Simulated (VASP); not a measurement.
# KF5 (P6/mmm) in VASP: single point with PBE

Aim: the single point of KF5 with PBE.

All numbers are computed with VASP 6.6.1; they aren't measurements. Logs are shortened: lines on timing, memory, paths and dates and some standing lists are left out, and cuts for length are marked.

## (1) The cell of the first run

It takes space group P6/mmm (No. 191, hexagonal). Conventional cell: a = 5.058 Å, b = 5.058 Å, c = 3.738 Å, α = 90.00°, β = 90.00°, γ = 120.00°. K (site symmetry 6/mmm) has 18 F at 2.92 to 3.14 Å and 2 K at 3.74 Å within 3.8 Å. Within 3.1 Å of F (site symmetry -6m2) lie 9 F at 2.37 to 2.92 Å and 3 K at 2.92 Å. Within 3.1 Å of F (site symmetry mmm) lie 8 F at 2.37 to 2.53 Å.

## (2) Single point, PBE, collinear spin, ferromagnetic start

Contents of INCAR:

```
  PREC = Accurate
  ENCUT = 520
  EDIFF = 1E-6
  ISMEAR = 0
  SIGMA = 0.1
  LREAL = F
  LASPH = T
  NELM = 150
  ALGO = Normal
  ISIF = 2
  LWAVE = F
  LCHARG = T
  ISPIN = 2
  MAGMOM = 0 0.87 0.87 0.9 0.9 0.9
  LORBIT = 11
  GGA = PE
  LELF = T
  LVHAR = T
  NBANDS = 35
```

Contents of KPOINTS:

```
Automatic mesh
0
Gamma
  6 6 4
```

Contents of POSCAR:

```
KF5
1.0
    5.0584514296      0.0000000000      0.0000000000
   -2.5292257148      4.3807474419      0.0000000000
    0.0000000000      0.0000000000      3.7382567732
K F
1 5
Direct
    0.0000000000      0.0000000000      0.0000000000
    0.3333333333      0.6666666667      0.0000000000
    0.6666666667      0.3333333333      0.0000000000
    0.5000000000      0.0000000000      0.5000000000
    0.5000000000      0.5000000000      0.5000000000
    0.0000000000      0.5000000000      0.5000000000
```

Potentials or basis: VASP PAW PBE potentials, release 64 (K_sv, F).

The run is started by

```bash
> cat potpaw_PBE.64/K_sv/POTCAR potpaw_PBE.64/F/POTCAR > POTCAR
> mpirun -np 1 vasp_std > vasp.out
```

OUTCAR:

```text
PREC = Accurate
   ENCUT = 520
   EDIFF = 1E-6
   ISMEAR = 0
   LREAL = F
   LASPH = T
   NELM = 150
   ISIF = 2
   ISPIN = 2
   LORBIT = 11
   GGA = PE

 ion  position               nearest neighbor table
   1  0.000  0.000  0.000-
   2  0.333  0.667  0.000-
   3  0.667  0.333  0.000-
   4  0.500  0.000  0.500-
   5  0.500  0.500  0.500-
   6  0.000  0.500  0.500-

  LATTYP: Found a hexagonal cell.
 ALAT       =     5.0584514296
 C/A-ratio  =     0.7390120920

  Lattice vectors:

 A1 = (   5.0584514296,   0.0000000000,   0.0000000000)
 A2 = (  -2.5292257148,   4.3807474419,   0.0000000000)
 A3 = (   0.0000000000,   0.0000000000,   3.7382567732)

Analysis of symmetry for initial positions (statically):
=====================================================================
 Subroutine PRICEL returns:
 Original cell was already a primitive cell.

 Routine SETGRP: Setting up the symmetry group for a
 hexagonal supercell.

 Subroutine GETGRP returns: Found 24 space group operations
 (whereof 24 operations were pure point group operations)
 out of a pool of 24 trial point group operations.

The static configuration has the point symmetry D_6h.

Analysis of symmetry for dynamics (positions and initial velocities):
=====================================================================
 Subroutine PRICEL returns:
 Original cell was already a primitive cell.

 Routine SETGRP: Setting up the symmetry group for a
 hexagonal supercell.

 Subroutine GETGRP returns: Found 24 space group operations
 (whereof 24 operations were pure point group operations)
 out of a pool of 24 trial point group operations.

The dynamic configuration has the point symmetry D_6h.

Analysis of structural, dynamic, and magnetic symmetry:
=====================================================================
 Subroutine PRICEL returns:
 Original cell was already a primitive cell.

 Routine SETGRP: Setting up the symmetry group for a
 hexagonal supercell.

 Subroutine GETGRP returns: Found 24 space group operations
 (whereof 24 operations were pure point group operations)
 out of a pool of 24 trial point group operations.

The overall configuration has the point symmetry D_6h.

 Subroutine INISYM returns: Found 24 space group operations
 (whereof 24 operations are pure point group operations),
 and found     1 'primitive' translations

----------------------------------------------------------------------------------------

                                     Primitive cell

  volume of cell :      82.8390

  direct lattice vectors                    reciprocal lattice vectors
     5.058451430  0.000000000  0.000000000     0.197688960  0.114135774  0.000000000
    -2.529225715  4.380747442  0.000000000     0.000000000  0.228271548  0.000000000
     0.000000000  0.000000000  3.738256773     0.000000000  0.000000000  0.267504364

  length of vectors
     5.058451430  5.058451430  3.738256773     0.228271548  0.228271548  0.267504364

  position of ions in fractional coordinates (direct lattice)
     0.000000000  0.000000000  0.000000000
     0.333333333  0.666666667  0.000000000
     0.666666667  0.333333333  0.000000000
     0.500000000  0.000000000  0.500000000
     0.500000000  0.500000000  0.500000000
     0.000000000  0.500000000  0.500000000

  ion indices of the primitive-cell ions
   primitive index   ion index
                 1           1
                 2           2
                 3           3
                 4           4
                 5           5
                 6           6

----------------------------------------------------------------------------------------

 KPOINTS: Automatic mesh

Automatic generation of k-mesh.
 Grid dimensions read from file:
 generate k-points for:    6    6    4

 Generating k-lattice:

  Cartesian coordinates                     Fractional coordinates (reciprocal lattice)
     0.032948160  0.019022629  0.000000000     0.166666667  0.000000000  0.000000000
     0.000000000  0.038045258  0.000000000     0.000000000  0.166666667  0.000000000
     0.000000000  0.000000000  0.066876091     0.000000000  0.000000000  0.250000000

  Length of vectors
     0.038045258  0.038045258  0.066876091

  Shift w.r.t. Gamma in fractional coordinates (k-lattice)
     0.000000000  0.000000000  0.000000000

 Subroutine IBZKPT returns following result:
 ===========================================

 Found     21 irreducible k-points:

 Following reciprocal coordinates:
            Coordinates               Weight
  0.000000  0.000000  0.000000      1.000000
  0.166667  0.000000  0.000000      6.000000
  0.333333  0.000000  0.000000      6.000000
  0.500000  0.000000  0.000000      3.000000
  0.166667  0.166667  0.000000      6.000000
  0.333333  0.166667  0.000000     12.000000
[... 13 lines left out ...]
  0.333333  0.166667  0.500000     12.000000
  0.333333  0.333333  0.500000      2.000000
   k-points           NKPTS =     21   k-points in BZ     NKDIM =     21   number of bands    NBANDS=     35
   number of dos      NEDOS =    301   number of ions     NIONS =      6
   total plane-waves  NPLWV =  44800
   dimension x,y,z NGX =    40 NGY =   40 NGZ =   28
   dimension x,y,z NGXF=    80 NGYF=   80 NGZF=   56
   ions per type =               1   5
   NGX,Y,Z   is equivalent  to a cutoff of  13.15, 13.15, 12.45 a.u.
   NGXF,Y,Z  is equivalent  to a cutoff of  26.29, 26.29, 24.90 a.u.
 SYSTEM =  unknown system
   PREC   = accura    normal or accurate (medium, high low for compatibility)
   ISTART =      0    job   : 0-new  1-cont  2-samecut
   ICHARG =      2    charge: 1-file 2-atom 10-const
   ISPIN  =      2    spin polarized calculation?
   LNONCOLLINEAR =      F non collinear calculations
   LSORBIT =      F    spin-orbit coupling
   LASPH  =      T    aspherical Exc in radial PAW
   ENCUT  =  520.0 eV  38.22 Ry    6.18 a.u.   9.41  9.41  6.95*2*pi/ulx,y,z
   NELM   =    150;   NELMIN=  2; NELMDL= -5     # of ELM steps
   EDIFF  = 0.1E-05   stopping-criterion for ELM
   LREAL  =      F    real-space projection
   EDIFFG = 0.1E-04   stopping-criterion for IOM
   NSW    =      0    number of steps for IOM
   IBRION =     -1    ionic relax: 0-MD 1-quasi-New 2-CG
   NFREE  =      0    steps in history (QN), initial steepest desc. (CG)
   ISIF   =      2    stress and relaxation
   ISYM   =      2    0-nonsym 1-usesym 2-fastsym
   POTIM  = 0.5000    time-step for ionic-motion
   TEBEG  =    0.0;   TEEND  =   0.0 temperature during run
   PSTRESS=    0.0 pullay stress
   NELECT =      44.0000    total number of electrons
   NUPDOWN=      -1.0000    fix difference up-down
   EMIN   =  10.00;   EMAX   =-10.00  energy-range for DOS
   EFERMI =   0.00;   METHOD = LEGACY
   ISMEAR =     0;   SIGMA  =   0.10  broadening in eV -4-tet -1-fermi 0-gaus
   EFERMI_NEDOS =   21; number of points for ismear=-14 and -15
   IALGO  =     38    algorithm
   IMIX   =      4    mixing-type and parameters
     AMIX     =   0.40;   BMIX     =  1.00
     AMIX_MAG =   1.60;   BMIX_MAG =  1.00
  volume/ion in A,a.u.               =      13.81        93.17
  Fermi-wavevector in a.u.,A,eV,Ry     =   1.325808  2.505414 23.915882  1.757768
  Thomas-Fermi vector in A             =   2.455242
   LORBIT       =     11    0 simple, 1 ext, 2 COOP (PROOUT), +10 PAW based schemes
   GGA     = PE    functional components
   LHFCALC =     F    Hartree Fock is set to
   AEXX    =    0.0000 exact exchange contribution
   IVDW    =     0    specifies the selected vdW correction
   LEPSILON=     F    determine dielectric tensor
   LRPA    =     F    only Hartree local field effects (RPA)
 spin polarized calculation
 Gauss-broadening in eV      SIGMA  =   0.10
  energy-cutoff  :      520.00
  volume of cell :       82.84
 maximum number of plane-waves:      2258
 NGX is ok and might be reduce to    40
   NGX = 19   NGY = 19   NGZ = 13

 number of electron      43.9999978 magnetization       3.9999495

 Free energy of the ion-electron system (eV)
  ---------------------------------------------------
  ext. energy  EPLUGINS =         0.00000000
  ---------------------------------------------------
  free energy    TOTEN  =       -13.88266907 eV

  energy without entropy =      -13.86495071  energy(sigma->0) =      -13.87380989

 E-fermi :  -2.9611     XC(G=0):  -9.1425

 val. band max:       -2.9776418257   @ k =   0.3333   0.0000   0.0000
 cond. band min:      -2.9495877675   @ k =   0.3333   0.3333   0.5000
 fundamental gap:      0.0280540582
 Fermi energy:        -2.9611373522

 spin component 1

 k-point     1 :       0.0000    0.0000    0.0000
  band No.  band energies     occupation
      1     -29.2114      1.00000
      2     -25.1681      1.00000
      3     -24.0152      1.00000
      4     -24.0143      1.00000
      5     -24.0143      1.00000
      6     -23.5611      1.00000
[... 26 lines left out ...]
     33      15.2200      0.00000
     34      16.1419      0.00000

 k-point     2 :       0.1667    0.0000    0.0000
  band No.  band energies     occupation
      1     -29.2094      1.00000
      2     -25.1284      1.00000
      3     -24.2386      1.00000
      4     -24.0151      1.00000
      5     -23.8356      1.00000
      6     -23.5644      1.00000
[... 26 lines left out ...]
     33      15.6146      0.00000
     34      15.9116      0.00000
[... 664 lines left out ...]
     33      13.0848      0.00000
     34      15.8566      0.00000

 k-point    21 :       0.3333    0.3333    0.5000
  band No.  band energies     occupation
      1     -29.1774      1.00000
      2     -24.3258      1.00000
      3     -24.3258      1.00000
      4     -24.1055      1.00000
      5     -24.1055      1.00000
      6     -24.0017      1.00000
[... 26 lines left out ...]
     33      12.4150      0.00000
     34      15.9690      0.00000
 Fermi energy:        -2.9611373522

 spin component 2

 k-point     1 :       0.0000    0.0000    0.0000
  band No.  band energies     occupation
      1     -29.2125      1.00000
      2     -23.7624      1.00000
      3     -22.5461      1.00000
      4     -22.4927      1.00000
      5     -22.4927      1.00000
      6     -22.0465      1.00000
[... 26 lines left out ...]
     33      15.5341      0.00000
     34      16.5360      0.00000

 k-point     2 :       0.1667    0.0000    0.0000
  band No.  band energies     occupation
      1     -29.2110      1.00000
      2     -23.7196      1.00000
      3     -22.7613      1.00000
      4     -22.4938      1.00000
      5     -22.3265      1.00000
      6     -22.0492      1.00000
[... 26 lines left out ...]
     33      15.9453      0.00000
     34      16.2260      0.00000
[... 664 lines left out ...]
     33      13.3471      0.00000
     34      16.3655      0.00000

 k-point    21 :       0.3333    0.3333    0.5000
  band No.  band energies     occupation
      1     -29.1813      1.00000
      2     -22.8319      1.00000
      3     -22.8319      1.00000
      4     -22.6507      1.00000
      5     -22.6507      1.00000
      6     -22.4782      1.00000
[... 26 lines left out ...]
     33      12.7457      0.00000
     34      16.5308      0.00000
 [bands above 34 left out]

------------------------ aborting loop because EDIFF is reached ----------------------------------------

  FORCE on cell =-STRESS in cart. coord.  units (eV):
  Direction    XX          YY          ZZ          XY          YZ          ZX
  --------------------------------------------------------------------------------------
  -------------------------------------------------------------------------------------
  Total       -0.2112704     -0.2112704     -0.1543470      0.0000000      0.0000000      0.0000000
  in kB       -4.0861499     -4.0861499     -2.9852028      0.0000000      0.0000000      0.0000000
  external PRESSURE =      -3.7191675 kB  Pullay stress =       0.0000000 kB

 VOLUME and BASIS-vectors are now :
 -----------------------------------------------------------------------------
  energy-cutoff  :      520.00
  volume of cell :       82.84
      direct lattice vectors                 reciprocal lattice vectors
     5.058451430  0.000000000  0.000000000     0.197688960  0.114135774  0.000000000
    -2.529225715  4.380747442  0.000000000     0.000000000  0.228271548  0.000000000
     0.000000000  0.000000000  3.738256773     0.000000000  0.000000000  0.267504364

 POSITION                                       TOTAL-FORCE (eV/Angst)
 -----------------------------------------------------------------------------------
      0.00000      0.00000      0.00000        -0.000000      0.000000      0.000000
     -0.00000      2.92050      0.00000         0.000000     -0.000000      0.000000
      2.52923      1.46025      0.00000         0.000000      0.000000      0.000000
      2.52923      0.00000      1.86913        -0.000000      0.000000      0.000000
      1.26461      2.19037      1.86913        -0.000000      0.000000      0.000000
     -1.26461      2.19037      1.86913        -0.000000      0.000000      0.000000
 -----------------------------------------------------------------------------------
    total drift:                                0.000000     -0.000000     -0.000000

  FREE ENERGIE OF THE ION-ELECTRON SYSTEM (eV)
  ---------------------------------------------------
  free  energy   TOTEN  =       -13.8826690715 eV

  energy  without entropy=      -13.8649507105  energy(sigma->0) =      -13.87380989

 total charge

# of ion       s       p       d       tot
------------------------------------------
    1        1.949   5.581   0.012   7.543
    2        1.762   4.081   0.000   5.842
    3        1.762   4.081   0.000   5.842
    4        1.762   4.067   0.000   5.829
    5        1.762   4.067   0.000   5.829
    6        1.762   4.067   0.000   5.829
--------------------------------------------------
tot         10.759  25.943   0.012  36.714

 magnetization (x)

# of ion       s       p       d       tot
------------------------------------------
    1       -0.001  -0.001  -0.001  -0.003
    2        0.003   0.726   0.000   0.730
    3        0.003   0.726   0.000   0.730
    4        0.003   0.747   0.000   0.750
    5        0.003   0.747   0.000   0.750
    6        0.003   0.747   0.000   0.750
--------------------------------------------------
tot          0.017   3.692  -0.001   3.708
```

It took 2.2 min on 1 thread of AMD EPYC 7R13 (Zen 3), shared host; peak memory 0.25 GiB.

Results:

| Property | Result |
| --- | --- |
| Free energy | -13.8827 eV |
| Pressure | -0.4 GPa |
| Band gap on the k mesh | zero (filled and empty bands overlap) |
| Net moment | 4.00 μB per cell |
| Site moments | K -0.00; F +0.73, +0.75 μB |
| Valence electrons inside the program's atomic spheres | K 7.54; F 5.84, 5.83 |

Caveat: the k points lie up to 0.42 Å⁻¹ apart.
